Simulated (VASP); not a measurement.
# HfSeS in VASP: a series of runs

HfSeS is run at these levels: PBE+D3(BJ); tasks: single point.

Everything below comes from runs of VASP 6.6.1. Logs are shortened: lines on timing, memory, paths and dates and some standing lists are left out, and cuts for length are marked.

## Step 1: The cell of the first run

The cell holds a slab with vacuum, 3 atoms: a = 3.933 Å, b = 3.933 Å, c = 32.000 Å, α = 90.00°, β = 90.00°, γ = 120.00°.

## Step 2: Single point, PBE+D3(BJ) (biaxial strain +0.070, then relaxed in part)

INCAR reads:

```
ALGO = Normal
DIPOL = 0.5 0.5 0.500
EDIFF = 1E-6
ENCUT = 400
GGA = PE
GGA_COMPAT = False
IDIPOL = 3
ISIF = 2
ISMEAR = 0
IVDW = 12
LASPH = True
LCHARG = False
LDIPOL = True
LREAL = False
LWAVE = False
NBANDS = 18
NELM = 120
NELMDL = -8
PREC = Accurate
SIGMA = 0.02
```

KPOINTS reads:

```
k-points
0
Gamma
  9 9 1
```

POSCAR reads:

```
HfSeS
1.0
    3.9327478692      0.0000000000      0.0000000000
   -1.9663739346      3.4058595614      0.0000000000
    0.0000000000      0.0000000000     32.0000000000
Hf S Se
1 1 1
Direct
    0.0000000000      0.0000000000      0.5026422153
    0.3333333333      0.6666666667      0.5423576019
    0.6666666667      0.3333333333      0.4550001827
```

Potentials or basis: VASP PAW PBE potentials, release 64 (Hf_pv, S, Se).

Launch:

```console
cat potpaw_PBE.64/Hf_pv/POTCAR potpaw_PBE.64/S/POTCAR potpaw_PBE.64/Se/POTCAR > POTCAR
mpirun -np 1 vasp_std > vasp.out
```

OUTCAR:

```text
EDIFF = 1E-6
   ENCUT = 400
   GGA = PE
   ISIF = 2
   ISMEAR = 0
   IVDW = 12
   LASPH = True
   LREAL = False
   NELM = 120
   NELMDL = -8
   PREC = Accurate
 IVDW          = 12

 ion  position               nearest neighbor table
   1  0.000  0.000  0.503-   2 2.60   2 2.60   2 2.60   3 2.73   3 2.73   3 2.73
   2  0.333  0.667  0.542-   1 2.60   1 2.60   1 2.60
   3  0.667  0.333  0.455-   1 2.73   1 2.73   1 2.73

  LATTYP: Found a hexagonal cell.
 ALAT       =     3.9327478692
 C/A-ratio  =     8.1368043577

  Lattice vectors:

 A1 = (   3.9327478692,   0.0000000000,   0.0000000000)
 A2 = (  -1.9663739346,   3.4058595614,   0.0000000000)
 A3 = (   0.0000000000,   0.0000000000,  32.0000000000)

Analysis of symmetry for initial positions (statically):
=====================================================================
 Subroutine PRICEL returns:
 Original cell was already a primitive cell.

 Routine SETGRP: Setting up the symmetry group for a
 hexagonal supercell.

 Subroutine GETGRP returns: Found  6 space group operations
 (whereof  6 operations were pure point group operations)
 out of a pool of 24 trial point group operations.

The static configuration has the point symmetry C_3v.

Analysis of symmetry for dynamics (positions and initial velocities):
=====================================================================
 Subroutine PRICEL returns:
 Original cell was already a primitive cell.

 Routine SETGRP: Setting up the symmetry group for a
 hexagonal supercell.

 Subroutine GETGRP returns: Found  6 space group operations
 (whereof  6 operations were pure point group operations)
 out of a pool of 24 trial point group operations.

The dynamic configuration has the point symmetry C_3v.

 Subroutine INISYM returns: Found  6 space group operations
 (whereof  6 operations are pure point group operations),
 and found     1 'primitive' translations

----------------------------------------------------------------------------------------

                                     Primitive cell

  volume of cell :     428.6204

  direct lattice vectors                    reciprocal lattice vectors
     3.932747869  0.000000000  0.000000000     0.254275136  0.146805818  0.000000000
    -1.966373935  3.405859561  0.000000000     0.000000000  0.293611637  0.000000000
     0.000000000  0.000000000 32.000000000     0.000000000  0.000000000  0.031250000

  length of vectors
     3.932747869  3.932747869 32.000000000     0.293611637  0.293611637  0.031250000

  position of ions in fractional coordinates (direct lattice)
     0.000000000  0.000000000  0.502642215
     0.333333333  0.666666667  0.542357602
     0.666666667  0.333333333  0.455000183

  ion indices of the primitive-cell ions
   primitive index   ion index
                 1           1
                 2           2
                 3           3

----------------------------------------------------------------------------------------

 KPOINTS: k-points

Automatic generation of k-mesh.
 Grid dimensions read from file:
 generate k-points for:    9    9    1

 Generating k-lattice:

  Cartesian coordinates                     Fractional coordinates (reciprocal lattice)
     0.028252793  0.016311758  0.000000000     0.111111111  0.000000000  0.000000000
     0.000000000  0.032623515  0.000000000     0.000000000  0.111111111  0.000000000
     0.000000000  0.000000000  0.031250000     0.000000000  0.000000000  1.000000000

  Length of vectors
     0.032623515  0.032623515  0.031250000

  Shift w.r.t. Gamma in fractional coordinates (k-lattice)
     0.000000000  0.000000000  0.000000000

 Subroutine IBZKPT returns following result:
 ===========================================

 Found     12 irreducible k-points:

 Following reciprocal coordinates:
            Coordinates               Weight
  0.000000  0.000000  0.000000      1.000000
  0.111111  0.000000  0.000000      6.000000
  0.222222 -0.000000  0.000000      6.000000
  0.333333  0.000000  0.000000      6.000000
  0.444444 -0.000000  0.000000      6.000000
  0.111111  0.111111  0.000000      6.000000
  0.222222  0.111111  0.000000     12.000000
  0.333333  0.111111  0.000000     12.000000
  0.444444  0.111111  0.000000      6.000000
  0.222222  0.222222  0.000000      6.000000
  0.333333  0.222222  0.000000     12.000000
  0.333333  0.333333  0.000000      2.000000
   k-points           NKPTS =     12   k-points in BZ     NKDIM =     12   number of bands    NBANDS=     18
   number of dos      NEDOS =    301   number of ions     NIONS =      3
   total plane-waves  NPLWV = 164640
   dimension x,y,z NGX =    28 NGY =   28 NGZ =  210
   dimension x,y,z NGXF=    56 NGYF=   56 NGZF=  420
   ions per type =               1   1   1
   NGX,Y,Z   is equivalent  to a cutoff of  11.84, 11.84, 10.91 a.u.
   NGXF,Y,Z  is equivalent  to a cutoff of  23.67, 23.67, 21.82 a.u.
 SYSTEM =  unknown system
   PREC   = accura    normal or accurate (medium, high low for compatibility)
   ISTART =      0    job   : 0-new  1-cont  2-samecut
   ICHARG =      2    charge: 1-file 2-atom 10-const
   ISPIN  =      1    spin polarized calculation?
   LNONCOLLINEAR =      F non collinear calculations
   LSORBIT =      F    spin-orbit coupling
   LASPH  =      T    aspherical Exc in radial PAW
   ENCUT  =  400.0 eV  29.40 Ry    5.42 a.u.   6.41  6.41 52.18*2*pi/ulx,y,z
   NELM   =    120;   NELMIN=  2; NELMDL= -8     # of ELM steps
   EDIFF  = 0.1E-05   stopping-criterion for ELM
   LREAL  =      F    real-space projection
   EDIFFG = 0.1E-04   stopping-criterion for IOM
   NSW    =      0    number of steps for IOM
   IBRION =     -1    ionic relax: 0-MD 1-quasi-New 2-CG
   NFREE  =      0    steps in history (QN), initial steepest desc. (CG)
   ISIF   =      2    stress and relaxation
   ISYM   =      2    0-nonsym 1-usesym 2-fastsym
   POTIM  = 0.5000    time-step for ionic-motion
   TEBEG  =    0.0;   TEEND  =   0.0 temperature during run
   PSTRESS=    0.0 pullay stress
   NELECT =      22.0000    total number of electrons
   NUPDOWN=      -1.0000    fix difference up-down
   EMIN   =  10.00;   EMAX   =-10.00  energy-range for DOS
   EFERMI =   0.00;   METHOD = LEGACY
   ISMEAR =     0;   SIGMA  =   0.02  broadening in eV -4-tet -1-fermi 0-gaus
   EFERMI_NEDOS =   21; number of points for ismear=-14 and -15
   IALGO  =     38    algorithm
   IMIX   =      4    mixing-type and parameters
     AMIX     =   0.40;   BMIX     =  1.00
     AMIX_MAG =   1.60;   BMIX_MAG =  1.00
  volume/ion in A,a.u.               =     142.87       964.16
  Fermi-wavevector in a.u.,A,eV,Ry     =   0.608403  1.149715  5.036256  0.370154
  Thomas-Fermi vector in A             =   1.663220
   LORBIT       =      0    0 simple, 1 ext, 2 COOP (PROOUT), +10 PAW based schemes
   GGA     = PE    functional components
   LHFCALC =     F    Hartree Fock is set to
   AEXX    =    0.0000 exact exchange contribution
   IVDW    =    12    specifies the selected vdW correction
   LEPSILON=     F    determine dielectric tensor
   LRPA    =     F    only Hartree local field effects (RPA)
 non-spin polarized calculation
 Gauss-broadening in eV      SIGMA  =   0.02
  energy-cutoff  :      400.00
  volume of cell :      428.62
 maximum number of plane-waves:      7855
 NGX is ok and might be reduce to    28
   NGX = 13   NGY = 13   NGZ =105

 dipolmoment           0.000000      0.000000      0.000006 electrons x Angstroem

 number of electron      22.0000001 magnetization

 dipolmoment           0.000000      0.000000     -0.011591 electrons x Angstroem

 Free energy of the ion-electron system (eV)
  ---------------------------------------------------
  ext. energy  EPLUGINS =         0.00000000
  ---------------------------------------------------
  free energy    TOTEN  =       -21.72846993 eV

  energy without entropy =      -21.72846993  energy(sigma->0) =      -21.72846993

 E-fermi :  -4.5444     XC(G=0):  -1.9955

 val. band max:       -4.6866574213   @ k =   0.0000   0.0000   0.0000
 cond. band min:      -3.1952705830   @ k =   0.4444  -0.0000   0.0000
 fundamental gap:      1.4913868383
 Fermi energy:        -4.5443883695

 k-point     1 :       0.0000    0.0000    0.0000
  band No.  band energies     occupation
      1     -35.8598      2.00000
      2     -35.7586      2.00000
      3     -35.7586      2.00000
      4     -17.2523      2.00000
      5     -15.9966      2.00000
      6      -8.1769      2.00000
[... 10 lines left out ...]
     17       0.9270      0.00000
     18       1.1612      0.00000

 k-point     2 :       0.1111    0.0000    0.0000
  band No.  band energies     occupation
      1     -35.8582      2.00000
      2     -35.7679      2.00000
      3     -35.7607      2.00000
      4     -17.1487      2.00000
      5     -16.0108      2.00000
      6      -8.0852      2.00000
[... 10 lines left out ...]
     17       0.6977      0.00000
     18       1.3254      0.00000

 k-point     3 :       0.2222   -0.0000    0.0000
  band No.  band energies     occupation
      1     -35.8539      2.00000
      2     -35.7914      2.00000
      3     -35.7661      2.00000
      4     -16.8735      2.00000
      5     -16.0450      2.00000
      6      -8.0490      2.00000
[... 10 lines left out ...]
     17       1.2946      0.00000
     18       1.8022      0.00000

 k-point     4 :       0.3333    0.0000    0.0000
  band No.  band energies     occupation
      1     -35.8492      2.00000
      2     -35.8177      2.00000
      3     -35.7721      2.00000
      4     -16.5426      2.00000
      5     -16.0688      2.00000
      6      -8.5002      2.00000
[... 123 lines left out ...]
      4     -16.3889      2.00000
      5     -16.0770      2.00000
      6      -8.3786      2.00000
[... 10 lines left out ...]
     17       2.5036      0.00000
     18       2.5281      0.00000

 k-point    11 :       0.3333    0.2222    0.0000
  band No.  band energies     occupation
      1     -35.8446      2.00000
      2     -35.8250      2.00000
      3     -35.7954      2.00000
      4     -16.2531      2.00000
      5     -16.0334      2.00000
      6      -8.5982      2.00000
[... 10 lines left out ...]
     17       2.2793      0.00000
     18       2.9346      0.00000

 k-point    12 :       0.3333    0.3333    0.0000
  band No.  band energies     occupation
      1     -35.8436      2.00000
      2     -35.8145      2.00000
      3     -35.8117      2.00000
      4     -16.2161      2.00000
      5     -16.0068      2.00000
      6      -8.3640      2.00000
[... 10 lines left out ...]
     17       2.5409      0.00000
     18       3.5679      0.00000

------------------------ aborting loop because EDIFF is reached ----------------------------------------

 vacuum level on the upper side and lower side of the slab       (xc-potential included)        -0.086         0.068

 Edisp (eV)   -0.63941

 E8    (eV) :    -0.3022

  FORCE on cell =-STRESS in cart. coord.  units (eV):
  Direction    XX          YY          ZZ          XY          YZ          ZX
  --------------------------------------------------------------------------------------
  -------------------------------------------------------------------------------------
  Total      -4.24711    -4.24711    -0.15935     0.00000     0.00000     0.00000
  in kB     -15.87564   -15.87564    -0.59563     0.00000     0.00000     0.00000
  external pressure =      -10.78 kB  Pullay stress =        0.00 kB

 VOLUME and BASIS-vectors are now :
 -----------------------------------------------------------------------------
  energy-cutoff  :      400.00
  volume of cell :      428.62
      direct lattice vectors                 reciprocal lattice vectors
     3.932747869  0.000000000  0.000000000     0.254275136  0.146805818  0.000000000
    -1.966373935  3.405859561  0.000000000     0.000000000  0.293611637  0.000000000
     0.000000000  0.000000000 32.000000000     0.000000000  0.000000000  0.031250000

 POSITION                                       TOTAL-FORCE (eV/Angst)
 -----------------------------------------------------------------------------------
      0.00000      0.00000     16.08455         0.000000     -0.000000      0.006637
     -0.00000      2.27057     17.35544         0.000000     -0.000000     -0.052323
      1.96637      1.13529     14.56001        -0.000000      0.000000      0.045686
 -----------------------------------------------------------------------------------
    total drift:                               -0.000000     -0.000000      0.000309

  FREE ENERGIE OF THE ION-ELECTRON SYSTEM (eV)
  ---------------------------------------------------
  free  energy   TOTEN  =       -22.3678835007 eV

  energy  without entropy=      -22.3678835007  energy(sigma->0) =      -22.36788350

 vacuum level on the upper side and lower side of the slab         1.461         1.617
```

Run time: 2.2 min. Hardware: 1 thread of Intel Xeon 8481C, shared host; peak memory 0.46 GiB.

Results:

| Item | Value |
| --- | --- |
| Free energy | -22.3679 eV |
| Largest force | 0.052 eV/Å |
| Band gap on the k mesh | 1.49 eV (least direct gap 1.76 eV) |
| Dispersion energy per atom | -0.213 eV |

Forces in eV/Å, atoms in the order of the input:
```
Hf   0.000  0.000  0.007
S    0.000  0.000 -0.052
Se   0.000  0.000  0.046
```

Levels at points of the mesh, in eV from the valence-band top:
```
           k point  band 9  band 10  band 11  band 12  band 13  band 14
(0.00, 0.00, 0.00)   -0.50     0.00     0.00     1.76     1.76     2.51
```

Caveat: the cell differs from its parent crystal (biaxial strain +0.070, then relaxed in part); spin-orbit coupling is left out, which moves the levels of the heavy elements.

## Step 3: Single point, PBE+D3(BJ) (biaxial strain -0.040, then relaxed in part)

INCAR reads:

```
SYSTEM = HfSeS
PREC = Accurate
ENCUT = 400
EDIFF = 1E-6
ISMEAR = 0
SIGMA = 0.02
LREAL = .False.
LASPH = .True.
NELM = 120
ALGO = Normal
ISIF = 2
LWAVE = .False.
LCHARG = .False.
LDIPOL = .True.
IDIPOL = 3
DIPOL = 0.5 0.5 0.500
GGA = PE
IVDW = 12
NBANDS = 18
GGA_COMPAT = .False.
NELMDL = -8
```

KPOINTS reads:

```
regular mesh
0
Gamma
  9 9 1
  0 0 0
```

POSCAR reads:

```
HfSeS
1.0
    3.5284466864      0.0000000000      0.0000000000
   -1.7642233432      3.0557244663      0.0000000000
    0.0000000000      0.0000000000     32.0000000000
Hf S Se
1 1 1
Direct
    0.0000000000      0.0000000000      0.5023341037
    0.3333333333      0.6666666667      0.5482246249
    0.6666666667      0.3333333333      0.4494412713
```

Potentials or basis: VASP PAW PBE potentials, release 64 (Hf_pv, S, Se).

Launch:

```console
cat potpaw_PBE.64/Hf_pv/POTCAR potpaw_PBE.64/S/POTCAR potpaw_PBE.64/Se/POTCAR > POTCAR
mpirun -np 1 vasp_std > vasp.out
```

It took 2.1 min on 1 thread of Intel Xeon 8481C, shared host; peak memory 0.34 GiB.

Results (log left out):

- Free energy: -22.5563 eV
- Largest force: 0.055 eV/Å
- Band gap on the k mesh: 0.17 eV (least direct gap 1.36 eV)
- Dispersion energy per atom: -0.260 eV

Forces in eV/Å, atoms in the order of the input:
```
Hf   0.000  0.000  0.013
S    0.000  0.000 -0.055
Se   0.000  0.000  0.042
```

Levels at points of the mesh, in eV from the valence-band top:
```tsv
k point	band 8	band 9	band 10	band 11	band 12	band 13	band 14	band 15
(0.00, 0.00, 0.00)	-2.89	-1.91	0.00	0.00	1.47	1.47	1.64	4.42
```

Caveat: the cell differs from its parent crystal (biaxial strain -0.040, then relaxed in part); semilocal functionals underestimate gaps, and a narrow one can read as zero; spin-orbit coupling is left out, which moves the levels of the heavy elements.
